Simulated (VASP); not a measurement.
# AgI (F-43m) in VASP: notebook

The runs below take AgI through single point, with LDA.

Program: VASP 6.6.1. These are calculated values, not measurements. Logs are shortened: lines on timing, memory, paths and dates and some standing lists are left out, and cuts for length are marked.

## 1. The cell of the first run

It takes space group F-43m (No. 216, cubic). Conventional cell: a = 6.341 Å, b = 6.341 Å, c = 6.341 Å, α = 90.00°, β = 90.00°, γ = 90.00°. I (site symmetry -43m) has 4 Ag at 2.75 Å within 3.6 Å. Ag (site symmetry -43m) has 4 I at 2.75 Å within 3.6 Å.

## 2. Single point, LDA

INCAR

```
SYSTEM = AgI
PREC = Accurate
ENCUT = 500
EDIFF = 1E-6
ISMEAR = -1
SIGMA = 0.05
LREAL = .FALSE.
LASPH = .TRUE.
NELM = 120
ALGO = Normal
ISIF = 2
LWAVE = .FALSE.
LCHARG = .FALSE.
GGA = CA
NBANDS = 16
GGA_COMPAT = .FALSE.
```

KPOINTS

```
Automatic mesh
0
G
  7 7 7
  0 0 0
```

POSCAR

```
AgI
1.0
    0.0000000000      3.1704304409      3.1704304409
    3.1704304409      0.0000000000      3.1704304409
    3.1704304409      3.1704304409      0.0000000000
I Ag
1 1
Direct
    0.7500000000      0.7500000000      0.7500000000
    0.0000000000      0.0000000000      0.0000000000
```

Potentials or basis: VASP PAW LDA potentials, release 64 (I, Ag).

The run is started by

```console
> cat potpaw_LDA.64/I/POTCAR potpaw_LDA.64/Ag/POTCAR > POTCAR
> mpirun -np 1 vasp_std > vasp.out
```

OUTCAR:

```text
SYSTEM = AgI
   PREC = Accurate
   ENCUT = 500
   EDIFF = 1E-6
   ISMEAR = -1
   LREAL = .FALSE.
   LASPH = .TRUE.
   NELM = 120
   ISIF = 2
   GGA = CA

 ion  position               nearest neighbor table
   1  0.750  0.750  0.750-   2 2.75   2 2.75   2 2.75   2 2.75
   2  0.000  0.000  0.000-   1 2.75   1 2.75   1 2.75   1 2.75

  LATTYP: Found a face centered cubic cell.
 ALAT       =     6.3408608818

  Lattice vectors:

 A1 = (   0.0000000000,   3.1704304409,   3.1704304409)
 A2 = (   3.1704304409,   0.0000000000,   3.1704304409)
 A3 = (   3.1704304409,   3.1704304409,   0.0000000000)

Analysis of symmetry for initial positions (statically):
=====================================================================
 Subroutine PRICEL returns:
 Original cell was already a primitive cell.

 Routine SETGRP: Setting up the symmetry group for a
 face centered cubic supercell.

 Subroutine GETGRP returns: Found 24 space group operations
 (whereof 24 operations were pure point group operations)
 out of a pool of 48 trial point group operations.

The static configuration has the point symmetry T_d .

Analysis of symmetry for dynamics (positions and initial velocities):
=====================================================================
 Subroutine PRICEL returns:
 Original cell was already a primitive cell.

 Routine SETGRP: Setting up the symmetry group for a
 face centered cubic supercell.

 Subroutine GETGRP returns: Found 24 space group operations
 (whereof 24 operations were pure point group operations)
 out of a pool of 48 trial point group operations.

The dynamic configuration has the point symmetry T_d .

 Subroutine INISYM returns: Found 24 space group operations
 (whereof 24 operations are pure point group operations),
 and found     1 'primitive' translations

----------------------------------------------------------------------------------------

                                     Primitive cell

  volume of cell :      63.7360

  direct lattice vectors                    reciprocal lattice vectors
     0.000000000  3.170430441  3.170430441    -0.157707292  0.157707292  0.157707292
     3.170430441  0.000000000  3.170430441     0.157707292 -0.157707292  0.157707292
     3.170430441  3.170430441  0.000000000     0.157707292  0.157707292 -0.157707292

  length of vectors
     4.483665728  4.483665728  4.483665728     0.273157043  0.273157043  0.273157043

  position of ions in fractional coordinates (direct lattice)
     0.750000000  0.750000000  0.750000000
     0.000000000  0.000000000  0.000000000

  ion indices of the primitive-cell ions
   primitive index   ion index
                 1           1
                 2           2

----------------------------------------------------------------------------------------

 KPOINTS: Automatic mesh

Automatic generation of k-mesh.
 Grid dimensions read from file:
 generate k-points for:    7    7    7

 Generating k-lattice:

  Cartesian coordinates                     Fractional coordinates (reciprocal lattice)
    -0.022529613  0.022529613  0.022529613     0.142857143  0.000000000  0.000000000
     0.022529613 -0.022529613  0.022529613     0.000000000  0.142857143  0.000000000
     0.022529613  0.022529613 -0.022529613     0.000000000  0.000000000  0.142857143

  Length of vectors
     0.039022435  0.039022435  0.039022435

  Shift w.r.t. Gamma in fractional coordinates (k-lattice)
     0.000000000  0.000000000  0.000000000

 Subroutine IBZKPT returns following result:
 ===========================================

 Found     20 irreducible k-points:

 Following reciprocal coordinates:
            Coordinates               Weight
  0.000000  0.000000  0.000000      1.000000
  0.142857  0.000000  0.000000      8.000000
  0.285714  0.000000  0.000000      8.000000
  0.428571  0.000000  0.000000      8.000000
  0.142857  0.142857  0.000000      6.000000
  0.285714  0.142857  0.000000     24.000000
[... 12 lines left out ...]
 -0.428571  0.428571  0.142857     24.000000
 -0.285714  0.428571  0.142857     24.000000
   k-points           NKPTS =     20   k-points in BZ     NKDIM =     20   number of bands    NBANDS=     16
   number of dos      NEDOS =    301   number of ions     NIONS =      2
   total plane-waves  NPLWV =  46656
   dimension x,y,z NGX =    36 NGY =   36 NGZ =   36
   dimension x,y,z NGXF=    72 NGYF=   72 NGZF=   72
   ions per type =               1   1
   NGX,Y,Z   is equivalent  to a cutoff of  13.35, 13.35, 13.35 a.u.
   NGXF,Y,Z  is equivalent  to a cutoff of  26.70, 26.70, 26.70 a.u.
 SYSTEM =  AgI
   PREC   = accura    normal or accurate (medium, high low for compatibility)
   ISTART =      0    job   : 0-new  1-cont  2-samecut
   ICHARG =      2    charge: 1-file 2-atom 10-const
   ISPIN  =      1    spin polarized calculation?
   LNONCOLLINEAR =      F non collinear calculations
   LSORBIT =      F    spin-orbit coupling
   LASPH  =      T    aspherical Exc in radial PAW
   ENCUT  =  500.0 eV  36.75 Ry    6.06 a.u.   8.17  8.17  8.17*2*pi/ulx,y,z
   NELM   =    120;   NELMIN=  2; NELMDL= -5     # of ELM steps
   EDIFF  = 0.1E-05   stopping-criterion for ELM
   LREAL  =      F    real-space projection
   EDIFFG = 0.1E-04   stopping-criterion for IOM
   NSW    =      0    number of steps for IOM
   IBRION =     -1    ionic relax: 0-MD 1-quasi-New 2-CG
   NFREE  =      0    steps in history (QN), initial steepest desc. (CG)
   ISIF   =      2    stress and relaxation
   ISYM   =      2    0-nonsym 1-usesym 2-fastsym
   POTIM  = 0.5000    time-step for ionic-motion
   TEBEG  =    0.0;   TEEND  =   0.0 temperature during run
   PSTRESS=    0.0 pullay stress
   NELECT =      18.0000    total number of electrons
   NUPDOWN=      -1.0000    fix difference up-down
   EMIN   =  10.00;   EMAX   =-10.00  energy-range for DOS
   EFERMI =   0.00;   METHOD = LEGACY
   ISMEAR =    -1;   SIGMA  =   0.05  broadening in eV -4-tet -1-fermi 0-gaus
   EFERMI_NEDOS =   21; number of points for ismear=-14 and -15
   IALGO  =     38    algorithm
   IMIX   =      4    mixing-type and parameters
     AMIX     =   0.40;   BMIX     =  1.00
     AMIX_MAG =   1.60;   BMIX_MAG =  1.00
  volume/ion in A,a.u.               =      31.87       215.06
  Fermi-wavevector in a.u.,A,eV,Ry     =   1.074082  2.029721 15.696390  1.153652
  Thomas-Fermi vector in A             =   2.209900
   LORBIT       =      0    0 simple, 1 ext, 2 COOP (PROOUT), +10 PAW based schemes
   GGA     = CA    functional components
   LHFCALC =     F    Hartree Fock is set to
   AEXX    =    0.0000 exact exchange contribution
   IVDW    =     0    specifies the selected vdW correction
   LEPSILON=     F    determine dielectric tensor
   LRPA    =     F    only Hartree local field effects (RPA)
 non-spin polarized calculation
  energy-cutoff  :      500.00
  volume of cell :       63.74
 maximum number of plane-waves:      1639
 NGX is ok and might be reduce to    36
   NGX = 17   NGY = 17   NGZ = 17

 number of electron      18.0000002 magnetization

 Free energy of the ion-electron system (eV)
  ---------------------------------------------------
  ext. energy  EPLUGINS =         0.00000000
  ---------------------------------------------------
  free energy    TOTEN  =        -6.12290470 eV

  energy without entropy =       -6.12290446  energy(sigma->0) =       -6.12290458

 E-fermi :   4.3347     XC(G=0):  -9.1765

 val. band max:        3.7560231684   @ k =   0.0000   0.0000   0.0000
 cond. band min:       4.8488486405   @ k =   0.0000   0.0000   0.0000
 fundamental gap:      1.0928254721
 Fermi energy:         4.3347265049

 k-point     1 :       0.0000    0.0000    0.0000
  band No.  band energies     occupation
      1      -9.5245      2.00000
      2      -0.9614      2.00000
      3      -0.9614      2.00000
      4      -0.9614      2.00000
      5       0.2944      2.00000
      6       0.2944      2.00000
[... 8 lines left out ...]
     15      13.8832      0.00000
     16      13.8832      0.00000

 k-point     2 :       0.1429    0.0000    0.0000
  band No.  band energies     occupation
      1      -9.4606      2.00000
      2      -1.0018      2.00000
      3      -0.9226      2.00000
      4      -0.9226      2.00000
      5       0.2884      2.00000
      6       0.2884      2.00000
[... 8 lines left out ...]
     15      13.0638      0.00000
     16      13.1741      0.00000

 k-point     3 :       0.2857    0.0000    0.0000
  band No.  band energies     occupation
      1      -9.3111      2.00000
      2      -1.0374      2.00000
      3      -0.8397      2.00000
      4      -0.8397      2.00000
      5       0.2931      2.00000
      6       0.2931      2.00000
[... 8 lines left out ...]
     15      13.0470      0.00000
     16      13.0470      0.00000

 k-point     4 :       0.4286    0.0000    0.0000
  band No.  band energies     occupation
      1      -9.1846      2.00000
      2      -0.9614      2.00000
      3      -0.7803      2.00000
      4      -0.7803      2.00000
      5       0.3220      2.00000
      6       0.3220      2.00000
[... 8 lines left out ...]
     15      14.1982      0.00000
     16      14.1982      0.00000

 k-point     5 :       0.1429    0.1429    0.0000
  band No.  band energies     occupation
      1      -9.4394      2.00000
      2      -1.0502      2.00000
      3      -0.8893      2.00000
      4      -0.8893      2.00000
      5       0.2569      2.00000
      6       0.3133      2.00000
[... 8 lines left out ...]
     15      13.9273      0.00000
     16      13.9759      0.00000

 k-point     6 :       0.2857    0.1429    0.0000
  band No.  band energies     occupation
      1      -9.3181      2.00000
      2      -1.1005      2.00000
      3      -0.8114      2.00000
      4      -0.7989      2.00000
      5       0.2417      2.00000
      6       0.3288      2.00000
[... 8 lines left out ...]
     15      13.8528      0.00000
     16      14.2256      0.00000

 k-point     7 :       0.4286    0.1429    0.0000
  band No.  band energies     occupation
      1      -9.1825      2.00000
      2      -1.0182      2.00000
      3      -0.7486      2.00000
      4      -0.7260      2.00000
      5       0.2867      2.00000
      6       0.3409      2.00000
[... 8 lines left out ...]
     15      14.0518      0.00000
     16      14.6255      0.00000

 k-point     8 :      -0.4286    0.1429    0.0000
  band No.  band energies     occupation
      1      -9.1392      2.00000
      2      -0.8797      2.00000
      3      -0.7672      2.00000
      4      -0.7225      2.00000
      5       0.3015      2.00000
      6       0.3130      2.00000
[... 8 lines left out ...]
     15      14.0048      0.00000
     16      14.2833      0.00000

 k-point     9 :      -0.2857    0.1429    0.0000
  band No.  band energies     occupation
      1      -9.2246      2.00000
      2      -0.9862      2.00000
      3      -0.8043      2.00000
      4      -0.7856      2.00000
      5       0.2636      2.00000
      6       0.3335      2.00000
[... 8 lines left out ...]
     15      13.7371      0.00000
     16      14.6514      0.00000
[... 96 lines left out ...]
 k-point    15 :       0.4286    0.4286    0.0000
  band No.  band energies     occupation
      1      -9.0722      2.00000
      2      -1.3103      2.00000
      3      -0.4433      2.00000
      4      -0.4433      2.00000
      5       0.3364      2.00000
      6       0.3909      2.00000
[... 8 lines left out ...]
     15      14.5010      0.00000
     16      16.2973      0.00000

 k-point    16 :      -0.4286    0.4286    0.0000
  band No.  band energies     occupation
      1      -9.0479      2.00000
      2      -1.2293      2.00000
      3      -0.4436      2.00000
      4      -0.3942      2.00000
      5       0.3693      2.00000
      6       0.4861      2.00000
[... 8 lines left out ...]
     15      14.8127      0.00000
     16      15.9849      0.00000

 k-point    17 :       0.4286    0.2857    0.1429
  band No.  band energies     occupation
      1      -9.2032      2.00000
      2      -1.0927      2.00000
      3      -0.7446      2.00000
      4      -0.6848      2.00000
      5       0.2472      2.00000
      6       0.3467      2.00000
[... 8 lines left out ...]
     15      14.7561      0.00000
     16      15.5332      0.00000

 k-point    18 :      -0.4286    0.2857    0.1429
  band No.  band energies     occupation
      1      -9.1077      2.00000
      2      -0.9298      2.00000
      3      -0.7534      2.00000
      4      -0.5567      2.00000
      5       0.2731      2.00000
      6       0.3261      2.00000
[... 8 lines left out ...]
     15      14.3381      0.00000
     16      15.3626      0.00000

 k-point    19 :      -0.4286    0.4286    0.1429
  band No.  band energies     occupation
      1      -9.0668      2.00000
      2      -1.1340      2.00000
      3      -0.5574      2.00000
      4      -0.4327      2.00000
      5       0.3247      2.00000
      6       0.3973      2.00000
[... 8 lines left out ...]
     15      15.1239      0.00000
     16      15.5638      0.00000

 k-point    20 :      -0.2857    0.4286    0.1429
  band No.  band energies     occupation
      1      -9.0557      2.00000
      2      -0.9475      2.00000
      3      -0.6583      2.00000
      4      -0.4085      2.00000
      5       0.2119      2.00000
      6       0.4265      2.00000
[... 8 lines left out ...]
     15      14.4858      0.00000
     16      16.3364      0.00000

------------------------ aborting loop because EDIFF is reached ----------------------------------------

  FORCE on cell =-STRESS in cart. coord.  units (eV):
  Direction    XX          YY          ZZ          XY          YZ          ZX
  --------------------------------------------------------------------------------------
  -------------------------------------------------------------------------------------
  Total        0.0642841      0.0642841      0.0642841      0.0000000      0.0000000      0.0000000
  in kB        1.6159550      1.6159550      1.6159550      0.0000000      0.0000000      0.0000000
  external PRESSURE =       1.6159550 kB  Pullay stress =       0.0000000 kB

 VOLUME and BASIS-vectors are now :
 -----------------------------------------------------------------------------
  energy-cutoff  :      500.00
  volume of cell :       63.74
      direct lattice vectors                 reciprocal lattice vectors
     0.000000000  3.170430441  3.170430441    -0.157707292  0.157707292  0.157707292
     3.170430441  0.000000000  3.170430441     0.157707292 -0.157707292  0.157707292
     3.170430441  3.170430441  0.000000000     0.157707292  0.157707292 -0.157707292

 POSITION                                       TOTAL-FORCE (eV/Angst)
 -----------------------------------------------------------------------------------
      4.75565      4.75565      4.75565        -0.000000     -0.000000     -0.000000
      0.00000      0.00000      0.00000         0.000000      0.000000      0.000000
 -----------------------------------------------------------------------------------
    total drift:                                0.000000      0.000000      0.000000

  FREE ENERGIE OF THE ION-ELECTRON SYSTEM (eV)
  ---------------------------------------------------
  free  energy   TOTEN  =        -6.1229047041 eV

  energy  without entropy=       -6.1229044598  energy(sigma->0) =       -6.12290458
```

Run time: 21 s. Hardware: 1 thread of Intel Xeon Platinum 8375C at 2.90GHz (Ice Lake), shared host; peak memory 0.18 GiB.

What came out:

| Quantity | Value |
| --- | --- |
| Free energy | -6.1229 eV |
| Pressure | 0.2 GPa |
| Band gap on the k mesh | 1.09 eV, direct |

Caveat: spin-orbit coupling is left out, which moves the levels of the heavy elements.

[end of part 1 of 2]
